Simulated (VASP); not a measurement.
# Y3Re (Pm-3m) in VASP: further runs

The runs below take Y3Re through single point, with PBE.

All numbers are computed with VASP 6.6.1; they aren't measurements. Logs are shortened: lines on timing, memory, paths and dates and some standing lists are left out, and cuts for length are marked.

### Step 1. The cell of the first run

It takes space group Pm-3m (No. 221, cubic). The conventional cell has a = 4.632 Å, b = 4.632 Å, c = 4.632 Å, α = 90.00°, β = 90.00°, γ = 90.00°. Within 4.3 Å of Y (site symmetry 4/mmm) lie 8 Y at 3.28 Å and 4 Re at 3.28 Å. Re (site symmetry m-3m) has 12 Y at 3.28 Å within 4.3 Å.

### Step 2. Single point, PBE

The input, INCAR:

```
PREC = Accurate
ENCUT = 600
EDIFF = 1E-6
ISMEAR = 0
SIGMA = 0.1
LREAL = F
LASPH = T
NELM = 120
ALGO = Normal
ISIF = 2
LWAVE = F
LCHARG = F
GGA = PE
NBANDS = 28
GGA_COMPAT = F
```

The input, KPOINTS:

```
Automatic mesh
0
Gamma
  4 4 4
```

The input, POSCAR:

```
Y3Re
1.0
    4.6320192211      0.0000000000      0.0000000000
    0.0000000000      4.6320192211      0.0000000000
    0.0000000000      0.0000000000      4.6320192211
Y Re
3 1
Direct
    0.5000000000      0.0000000000      0.0000000000
    0.0000000000      0.5000000000      0.0000000000
    0.0000000000      0.0000000000      0.5000000000
    0.5000000000      0.5000000000      0.5000000000
```

Potentials or basis: VASP PAW PBE potentials, release 64 (Y_sv, Re).

Launch:

```
cat potpaw_PBE.64/Y_sv/POTCAR potpaw_PBE.64/Re/POTCAR > POTCAR
mpirun -np 1 vasp_std > vasp.out
```

OUTCAR:

```text
PREC = Accurate
   ENCUT = 600
   EDIFF = 1E-6
   ISMEAR = 0
   LREAL = F
   LASPH = T
   NELM = 120
   ISIF = 2
   GGA = PE

 ion  position               nearest neighbor table
   1  0.500  0.000  0.000-   2 3.28   3 3.28   4 3.28   3 3.28   4 3.28   2 3.28   4 3.28   4 3.28
                             2 3.28   3 3.28   3 3.28   2 3.28
   2  0.000  0.500  0.000-   1 3.28   3 3.28   4 3.28   3 3.28   4 3.28   1 3.28   3 3.28   3 3.28
                             1 3.28   4 3.28   4 3.28   1 3.28
   3  0.000  0.000  0.500-   1 3.28   2 3.28   4 3.28   1 3.28   2 3.28   2 3.28   4 3.28   2 3.28
                             1 3.28   4 3.28   1 3.28   4 3.28
   4  0.500  0.500  0.500-   1 3.28   2 3.28   3 3.28   1 3.28   2 3.28   1 3.28   3 3.28   1 3.28
                             2 3.28   3 3.28   2 3.28   3 3.28

  LATTYP: Found a simple cubic cell.
 ALAT       =     4.6320192211

  Lattice vectors:

 A1 = (   4.6320192211,   0.0000000000,   0.0000000000)
 A2 = (   0.0000000000,   4.6320192211,   0.0000000000)
 A3 = (   0.0000000000,   0.0000000000,   4.6320192211)

Analysis of symmetry for initial positions (statically):
=====================================================================
 Subroutine PRICEL returns:
 Original cell was already a primitive cell.

 Routine SETGRP: Setting up the symmetry group for a
 simple cubic supercell.

 Subroutine GETGRP returns: Found 48 space group operations
 (whereof 48 operations were pure point group operations)
 out of a pool of 48 trial point group operations.

The static configuration has the point symmetry O_h .

Analysis of symmetry for dynamics (positions and initial velocities):
=====================================================================
 Subroutine PRICEL returns:
 Original cell was already a primitive cell.

 Routine SETGRP: Setting up the symmetry group for a
 simple cubic supercell.

 Subroutine GETGRP returns: Found 48 space group operations
 (whereof 48 operations were pure point group operations)
 out of a pool of 48 trial point group operations.

The dynamic configuration has the point symmetry O_h .

 Subroutine INISYM returns: Found 48 space group operations
 (whereof 48 operations are pure point group operations),
 and found     1 'primitive' translations

----------------------------------------------------------------------------------------

                                     Primitive cell

  volume of cell :      99.3828

  direct lattice vectors                    reciprocal lattice vectors
     4.632019221  0.000000000  0.000000000     0.215888569  0.000000000  0.000000000
     0.000000000  4.632019221  0.000000000     0.000000000  0.215888569  0.000000000
     0.000000000  0.000000000  4.632019221     0.000000000  0.000000000  0.215888569

  length of vectors
     4.632019221  4.632019221  4.632019221     0.215888569  0.215888569  0.215888569

  position of ions in fractional coordinates (direct lattice)
     0.500000000  0.000000000  0.000000000
     0.000000000  0.500000000  0.000000000
     0.000000000  0.000000000  0.500000000
     0.500000000  0.500000000  0.500000000

  ion indices of the primitive-cell ions
   primitive index   ion index
                 1           1
                 2           2
                 3           3
                 4           4

----------------------------------------------------------------------------------------

 KPOINTS: Automatic mesh

Automatic generation of k-mesh.
 Grid dimensions read from file:
 generate k-points for:    4    4    4

 Generating k-lattice:

  Cartesian coordinates                     Fractional coordinates (reciprocal lattice)
     0.053972142  0.000000000  0.000000000     0.250000000  0.000000000  0.000000000
     0.000000000  0.053972142  0.000000000     0.000000000  0.250000000  0.000000000
     0.000000000  0.000000000  0.053972142     0.000000000  0.000000000  0.250000000

  Length of vectors
     0.053972142  0.053972142  0.053972142

  Shift w.r.t. Gamma in fractional coordinates (k-lattice)
     0.000000000  0.000000000  0.000000000

 Subroutine IBZKPT returns following result:
 ===========================================

 Found     10 irreducible k-points:

 Following reciprocal coordinates:
            Coordinates               Weight
  0.000000  0.000000  0.000000      1.000000
  0.250000  0.000000  0.000000      6.000000
  0.500000  0.000000  0.000000      3.000000
  0.250000  0.250000  0.000000     12.000000
  0.500000  0.250000  0.000000     12.000000
  0.500000  0.500000  0.000000      3.000000
  0.250000  0.250000  0.250000      8.000000
  0.500000  0.250000  0.250000     12.000000
  0.500000  0.500000  0.250000      6.000000
  0.500000  0.500000  0.500000      1.000000
   k-points           NKPTS =     10   k-points in BZ     NKDIM =     10   number of bands    NBANDS=     28
   number of dos      NEDOS =    301   number of ions     NIONS =      4
   total plane-waves  NPLWV =  64000
   dimension x,y,z NGX =    40 NGY =   40 NGZ =   40
   dimension x,y,z NGXF=    80 NGYF=   80 NGZF=   80
   ions per type =               3   1
   NGX,Y,Z   is equivalent  to a cutoff of  14.36, 14.36, 14.36 a.u.
   NGXF,Y,Z  is equivalent  to a cutoff of  28.71, 28.71, 28.71 a.u.
 SYSTEM =  unknown system
   PREC   = accura    normal or accurate (medium, high low for compatibility)
   ISTART =      0    job   : 0-new  1-cont  2-samecut
   ICHARG =      2    charge: 1-file 2-atom 10-const
   ISPIN  =      1    spin polarized calculation?
   LNONCOLLINEAR =      F non collinear calculations
   LSORBIT =      F    spin-orbit coupling
   LASPH  =      T    aspherical Exc in radial PAW
   ENCUT  =  600.0 eV  44.10 Ry    6.64 a.u.   9.25  9.25  9.25*2*pi/ulx,y,z
   NELM   =    120;   NELMIN=  2; NELMDL= -5     # of ELM steps
   EDIFF  = 0.1E-05   stopping-criterion for ELM
   LREAL  =      F    real-space projection
   EDIFFG = 0.1E-04   stopping-criterion for IOM
   NSW    =      0    number of steps for IOM
   IBRION =     -1    ionic relax: 0-MD 1-quasi-New 2-CG
   NFREE  =      0    steps in history (QN), initial steepest desc. (CG)
   ISIF   =      2    stress and relaxation
   ISYM   =      2    0-nonsym 1-usesym 2-fastsym
   POTIM  = 0.5000    time-step for ionic-motion
   TEBEG  =    0.0;   TEEND  =   0.0 temperature during run
   PSTRESS=    0.0 pullay stress
   NELECT =      40.0000    total number of electrons
   NUPDOWN=      -1.0000    fix difference up-down
   EMIN   =  10.00;   EMAX   =-10.00  energy-range for DOS
   EFERMI =   0.00;   METHOD = LEGACY
   ISMEAR =     0;   SIGMA  =   0.10  broadening in eV -4-tet -1-fermi 0-gaus
   EFERMI_NEDOS =   21; number of points for ismear=-14 and -15
   IALGO  =     38    algorithm
   IMIX   =      4    mixing-type and parameters
     AMIX     =   0.40;   BMIX     =  1.00
     AMIX_MAG =   1.60;   BMIX_MAG =  1.00
  volume/ion in A,a.u.               =      24.85       167.67
  Fermi-wavevector in a.u.,A,eV,Ry     =   1.208717  2.284143 19.878054  1.460996
  Thomas-Fermi vector in A             =   2.344316
   LORBIT       =      0    0 simple, 1 ext, 2 COOP (PROOUT), +10 PAW based schemes
   GGA     = PE    functional components
   LHFCALC =     F    Hartree Fock is set to
   AEXX    =    0.0000 exact exchange contribution
   IVDW    =     0    specifies the selected vdW correction
   LEPSILON=     F    determine dielectric tensor
   LRPA    =     F    only Hartree local field effects (RPA)
 non-spin polarized calculation
 Gauss-broadening in eV      SIGMA  =   0.10
  energy-cutoff  :      600.00
  volume of cell :       99.38
 maximum number of plane-waves:      3362
 NGX is ok and might be reduce to    40

 number of electron      40.0000003 magnetization

 Free energy of the ion-electron system (eV)
  ---------------------------------------------------
  ext. energy  EPLUGINS =         0.00000000
  ---------------------------------------------------
  free energy    TOTEN  =       -30.16773047 eV

  energy without entropy =      -30.11525008  energy(sigma->0) =      -30.14149027

 E-fermi :   4.2699     XC(G=0): -10.6451

 val. band max:        4.2573344812   @ k =   0.5000   0.2500   0.0000
 cond. band min:       4.3035485212   @ k =   0.5000   0.2500   0.0000
 fundamental gap:      0.0462140399
 Fermi energy:         4.2698570120

 k-point     1 :       0.0000    0.0000    0.0000
  band No.  band energies     occupation
      1     -38.1695      2.00000
      2     -37.9740      2.00000
      3     -37.9740      2.00000
      4     -18.5785      2.00000
      5     -18.5785      2.00000
      6     -18.5785      2.00000
[... 20 lines left out ...]
     27       7.1336      0.00000
     28       9.5460      0.00000

 k-point     2 :       0.2500    0.0000    0.0000
  band No.  band energies     occupation
      1     -38.1445      2.00000
      2     -37.9989      2.00000
      3     -37.9737      2.00000
      4     -18.5161      2.00000
      5     -18.5161      2.00000
      6     -18.4756      2.00000
[... 20 lines left out ...]
     27       7.2215      0.00000
     28       8.2808      0.00000

 k-point     3 :       0.5000    0.0000    0.0000
  band No.  band energies     occupation
      1     -38.1041      2.00000
      2     -38.0393      2.00000
      3     -37.9734      2.00000
      4     -18.4345      2.00000
      5     -18.4345      2.00000
      6     -18.2361      2.00000
[... 20 lines left out ...]
     27       6.6798      0.00000
     28       7.7263      0.00000

 k-point     4 :       0.2500    0.2500    0.0000
  band No.  band energies     occupation
      1     -38.1224      2.00000
      2     -38.0063      2.00000
      3     -37.9879      2.00000
      4     -18.5786      2.00000
      5     -18.4486      2.00000
      6     -18.2992      2.00000
[... 144 lines left out ...]
     27       6.1552      0.00000
     28       7.2362      0.00000

 k-point     9 :       0.5000    0.5000    0.2500
  band No.  band energies     occupation
      1     -38.0382      2.00000
      2     -38.0379      2.00000
      3     -38.0379      2.00000
      4     -18.8311      2.00000
      5     -18.4333      2.00000
      6     -18.3178      2.00000
[... 20 lines left out ...]
     27       6.1248      0.00000
     28       6.5478      0.00000

 k-point    10 :       0.5000    0.5000    0.5000
  band No.  band energies     occupation
      1     -38.0376      2.00000
      2     -38.0376      2.00000
      3     -38.0376      2.00000
      4     -18.9671      2.00000
      5     -18.4261      2.00000
      6     -18.4261      2.00000
[... 20 lines left out ...]
     27       6.0986      0.00000
     28       6.0986      0.00000

------------------------ aborting loop because EDIFF is reached ----------------------------------------

  FORCE on cell =-STRESS in cart. coord.  units (eV):
  Direction    XX          YY          ZZ          XY          YZ          ZX
  --------------------------------------------------------------------------------------
  -------------------------------------------------------------------------------------
  Total       -0.1633621     -0.1633621     -0.1633621     -0.0000000      0.0000000      0.0000000
  in kB       -2.6336067     -2.6336067     -2.6336067     -0.0000000      0.0000000      0.0000000
  external PRESSURE =      -2.6336067 kB  Pullay stress =       0.0000000 kB

 VOLUME and BASIS-vectors are now :
 -----------------------------------------------------------------------------
  energy-cutoff  :      600.00
  volume of cell :       99.38
      direct lattice vectors                 reciprocal lattice vectors
     4.632019221  0.000000000  0.000000000     0.215888569  0.000000000  0.000000000
     0.000000000  4.632019221  0.000000000     0.000000000  0.215888569  0.000000000
     0.000000000  0.000000000  4.632019221     0.000000000  0.000000000  0.215888569

 POSITION                                       TOTAL-FORCE (eV/Angst)
 -----------------------------------------------------------------------------------
      2.31601      0.00000      0.00000         0.000000      0.000000      0.000000
      0.00000      2.31601      0.00000         0.000000      0.000000      0.000000
      0.00000      0.00000      2.31601         0.000000      0.000000      0.000000
      2.31601      2.31601      2.31601         0.000000      0.000000      0.000000
 -----------------------------------------------------------------------------------
    total drift:                               -0.000000      0.000000     -0.000000

  FREE ENERGIE OF THE ION-ELECTRON SYSTEM (eV)
  ---------------------------------------------------
  free  energy   TOTEN  =       -30.1677304699 eV

  energy  without entropy=      -30.1152500791  energy(sigma->0) =      -30.14149027
```

Wall time 77 s (1 thread of Intel Xeon 8481C, shared host); peak memory 0.26 GiB.

Results:

```yaml
Free_energy: -30.1677 eV
Pressure: -0.3 GPa
Band_gap_on_the_k_mesh: zero (bands 20 and 21 overlap by 1.17 eV)
```

Levels at points of the mesh, in eV from the Fermi level:
| k point | band 15 | band 16 | band 17 | band 18 | band 19 | band 20 | band 21 | band 22 | band 23 | band 24 |
| --- | --- | --- | --- | --- | --- | --- | --- | --- | --- | --- |
| (0.00, 0.00, 0.00) | -2.71 | -2.71 | -2.03 | -2.03 | -2.03 | 1.00 | 1.00 | 1.00 | 2.82 | 2.82 |
| (0.50, 0.00, 0.00) | -1.75 | -1.43 | -1.33 | -0.82 | -0.82 | -0.18 | -0.17 | 0.05 | 0.05 | 2.15 |
| (0.50, 0.50, 0.00) | -1.60 | -1.60 | -0.91 | -0.85 | -0.85 | -0.29 | -0.16 | 0.12 | 0.38 | 0.51 |
| (0.50, 0.50, 0.50) | -2.67 | -2.67 | -0.27 | -0.27 | 0.61 | 0.61 | 0.61 | 1.04 | 1.04 | 1.04 |

Caveat: spin-orbit coupling is left out, which moves the levels of the heavy elements.

### Step 3. Single point, PBE

This run uses another cell than the first one, of 27.99 Å³/atom.

The input, INCAR:

```
PREC = Accurate ; ENCUT = 600
EDIFF = 1E-6 ; ISMEAR = 0
SIGMA = 0.1 ; LREAL = F
LASPH = T ; NELM = 120
ALGO = Normal ; ISIF = 2
LWAVE = F ; LCHARG = F
GGA = PE ; NBANDS = 28
GGA_COMPAT = F
```

KPOINTS is that of step 2.

The input, POSCAR:

```
Y3Re
1.0
    4.8196982400      0.0000000000      0.0000000000
    0.0000000000      4.8196982400      0.0000000000
    0.0000000000      0.0000000000      4.8196982400
Y Re
3 1
Direct
    0.5000000000      0.0000000000      0.0000000000
    0.0000000000      0.5000000000      0.0000000000
    0.0000000000      0.0000000000      0.5000000000
    0.5000000000      0.5000000000      0.5000000000
```

Potentials or basis: VASP PAW PBE potentials, release 64 (Y_sv, Re).

Launch:

```
cat potpaw_PBE.64/Y_sv/POTCAR potpaw_PBE.64/Re/POTCAR > POTCAR
mpirun -np 1 vasp_std > vasp.out
```

OUTCAR:

```text
PREC = Accurate
   ENCUT = 600
   EDIFF = 1E-6
   ISMEAR = 0
   LREAL = F
   LASPH = T
   NELM = 120
   ISIF = 2
   GGA = PE

 ion  position               nearest neighbor table
   1  0.500  0.000  0.000-   2 3.41   3 3.41   4 3.41   3 3.41   4 3.41   2 3.41   4 3.41   4 3.41
                             2 3.41   3 3.41   3 3.41   2 3.41
   2  0.000  0.500  0.000-   1 3.41   3 3.41   4 3.41   3 3.41   4 3.41   1 3.41   3 3.41   3 3.41
                             1 3.41   4 3.41   4 3.41   1 3.41
   3  0.000  0.000  0.500-   1 3.41   2 3.41   4 3.41   1 3.41   2 3.41   2 3.41   4 3.41   2 3.41
                             1 3.41   4 3.41   1 3.41   4 3.41
   4  0.500  0.500  0.500-   1 3.41   2 3.41   3 3.41   1 3.41   2 3.41   1 3.41   3 3.41   1 3.41
                             2 3.41   3 3.41   2 3.41   3 3.41

  LATTYP: Found a simple cubic cell.
 ALAT       =     4.8196982400

  Lattice vectors:

 A1 = (   4.8196982400,   0.0000000000,   0.0000000000)
 A2 = (   0.0000000000,   4.8196982400,   0.0000000000)
 A3 = (   0.0000000000,   0.0000000000,   4.8196982400)

Analysis of symmetry for initial positions (statically):
=====================================================================
 Subroutine PRICEL returns:
[... 164 lines left out ...]
 cond. band min:       3.5774918644   @ k =   0.5000   0.2500   0.0000
 fundamental gap:      0.0560898251
 Fermi energy:         3.5460306890

 k-point     1 :       0.0000    0.0000    0.0000
  band No.  band energies     occupation
      1     -39.1716      2.00000
      2     -39.0519      2.00000
      3     -39.0519      2.00000
      4     -19.4328      2.00000
      5     -19.4328      2.00000
      6     -19.4328      2.00000
[... 299 lines left out ...]
     27       5.2787      0.00000
     28       5.2787      0.00000

------------------------ aborting loop because EDIFF is reached ----------------------------------------

  FORCE on cell =-STRESS in cart. coord.  units (eV):
  Direction    XX          YY          ZZ          XY          YZ          ZX
  --------------------------------------------------------------------------------------
  -------------------------------------------------------------------------------------
  Total       -4.5491360     -4.5491360     -4.5491360      0.0000000      0.0000000     -0.0000000
  in kB      -65.0998457    -65.0998457    -65.0998457      0.0000000      0.0000000     -0.0000000
  external PRESSURE =     -65.0998457 kB  Pullay stress =       0.0000000 kB

 VOLUME and BASIS-vectors are now :
 -----------------------------------------------------------------------------
  energy-cutoff  :      600.00
  volume of cell :      111.96
      direct lattice vectors                 reciprocal lattice vectors
     4.819698240  0.000000000  0.000000000     0.207481869  0.000000000  0.000000000
     0.000000000  4.819698240  0.000000000     0.000000000  0.207481869  0.000000000
     0.000000000  0.000000000  4.819698240     0.000000000  0.000000000  0.207481869

 POSITION                                       TOTAL-FORCE (eV/Angst)
 -----------------------------------------------------------------------------------
      2.40985      0.00000      0.00000         0.000000      0.000000      0.000000
      0.00000      2.40985      0.00000         0.000000      0.000000      0.000000
      0.00000      0.00000      2.40985         0.000000      0.000000      0.000000
      2.40985      2.40985      2.40985         0.000000      0.000000      0.000000
 -----------------------------------------------------------------------------------
    total drift:                               -0.000000      0.000000     -0.000000

  FREE ENERGIE OF THE ION-ELECTRON SYSTEM (eV)
  ---------------------------------------------------
  free  energy   TOTEN  =       -29.8788097005 eV

  energy  without entropy=      -29.8144268075  energy(sigma->0) =      -29.84661825
```

stdout:

```text
POSCAR found type information on POSCAR Y Re
 POSCAR found :  2 types and       4 ions
 scaLAPACK will be used
 LDA part: xc-table for (Slater+PW92), standard interpolation
 POSCAR, INCAR and KPOINTS ok, starting setup
 FFT: planning ... GRIDC
 FFT: planning ... GRID_SOFT
 FFT: planning ... GRID
 WAVECAR not read
 entering main loop
```

Run time: 60 s. Hardware: 1 thread of Intel Xeon 8481C, shared host; peak memory 0.26 GiB.

Results:

| Property | Result |
| --- | --- |
| Free energy | -29.8788 eV |
| Pressure | -6.5 GPa |
| Band gap on the k mesh | zero (bands 20 and 21 overlap by 0.99 eV) |

Levels at points of the mesh, in eV from the Fermi level:
```
           k point  band 16  band 17  band 18  band 19  band 20  band 21  band 22  band 23  band 24  band 25
(0.00, 0.00, 0.00)    -2.30    -1.68    -1.68    -1.68     0.95     0.95     0.95     2.33     2.33     2.33
(0.50, 0.00, 0.00)    -1.17    -1.07    -0.75    -0.75    -0.13    -0.03     0.06     0.06     2.00     2.02
(0.50, 0.50, 0.00)    -1.66    -0.76    -0.76    -0.74    -0.27    -0.02     0.13     0.32     0.58     0.58
(0.50, 0.50, 0.50)    -2.42    -0.19    -0.19     0.58     0.58     0.58     0.73     0.73     0.73     0.93
```

Caveat: the cell stands under tension; spin-orbit coupling is left out, which moves the levels of the heavy elements.

The gap in the log of VASP goes by the Fermi energy; the results here count the filled bands.